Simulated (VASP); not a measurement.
Set up this calculation in VASP 6.6.1, as the native input.

| Property | Result |
| --- | --- |
| Task | single point |
| Functional | PBE |
| Potentials or basis | VASP PAW PBE potentials, release 64 (Si, W_sv, Cl) |
| Cutoff | 520 eV |
| k mesh | 8 × 8 × 1 |
| Occupations | gaussian, width 0.1 eV |
| Spin | no spin polarisation |
| Dipole correction | yes |
| Further INCAR settings | ALGO = Normal; EDIFF = 1e-06; NBANDS = 34 |

The structure of Si4W2Cl lies in POSCAR:

```
Si4W2Cl
1.0
    3.2290359795      0.0000000000      0.0000000000
    0.0000000000      3.2290359795      0.0000000000
    0.0000000000      0.0000000000     21.9368337387
Si W Cl
4 2 1
Direct
    0.0000000000      0.0000000000      0.1823417202
    0.0000000000      0.0000000000      0.3010024140
    0.5000000000      0.5000000000      0.3590131320
    0.5000000000      0.5000000000      0.4757675544
    0.5000000000      0.5000000000      0.2416720671
    0.0000000000      0.0000000000      0.4178417948
    0.8750000000      0.8750000000      0.5528932446
```

The input as run:

INCAR

```
SYSTEM = Si4W2Cl
ALGO     = Normal         ! electronic algorithm
DIPOL    = 0.5 0.5 0.362
EDIFF    = 1E-6           ! SCF threshold, eV
ENCUT    = 520            ! plane-wave cutoff, eV
GGA      = PE             ! functional
IDIPOL   = 3            
ISIF     = 2              ! what is computed and relaxed
ISMEAR   = 0              ! smearing method
LASPH    = .TRUE.         ! aspherical terms in the spheres
LCHARG   = .TRUE.         ! write CHGCAR
LDIPOL   = .TRUE.       
LELF     = .TRUE.         ! ELF
LREAL    = .FALSE.        ! projectors in reciprocal space
LVACPOTAV= .TRUE.       
LVHAR    = .TRUE.       
LWAVE    = .FALSE.        ! write WAVECAR
NBANDS   = 34             ! bands
NELM     = 80             ! most SCF steps
PREC     = Accurate       ! precision mode
SIGMA    = 0.1            ! smearing width, eV
```

KPOINTS

```
k-points
0
G
  8 8 1
  0 0 0
```

Potentials or basis: VASP PAW PBE potentials, release 64 (Si, W_sv, Cl).

Run with:

```bash
$ cat potpaw_PBE.64/Si/POTCAR potpaw_PBE.64/W_sv/POTCAR potpaw_PBE.64/Cl/POTCAR > POTCAR
$ mpirun -np 1 vasp_std > vasp.out
```

It gave:

```json
{
 "Largest force": "0.527 eV/Å",
 "Band gap on the k mesh": "zero (an odd number of electrons rules out a gap without spin polarisation)"
}
```

Caveat: spin-orbit coupling is left out, which moves the levels of the heavy elements; an odd number of electrons without spin polarisation forces a metal; a magnetic or distorted state may lie lower.

Run time: 8.4 min on 1 thread of Intel Xeon 8259CL (shared host), peak memory 0.39 GiB.
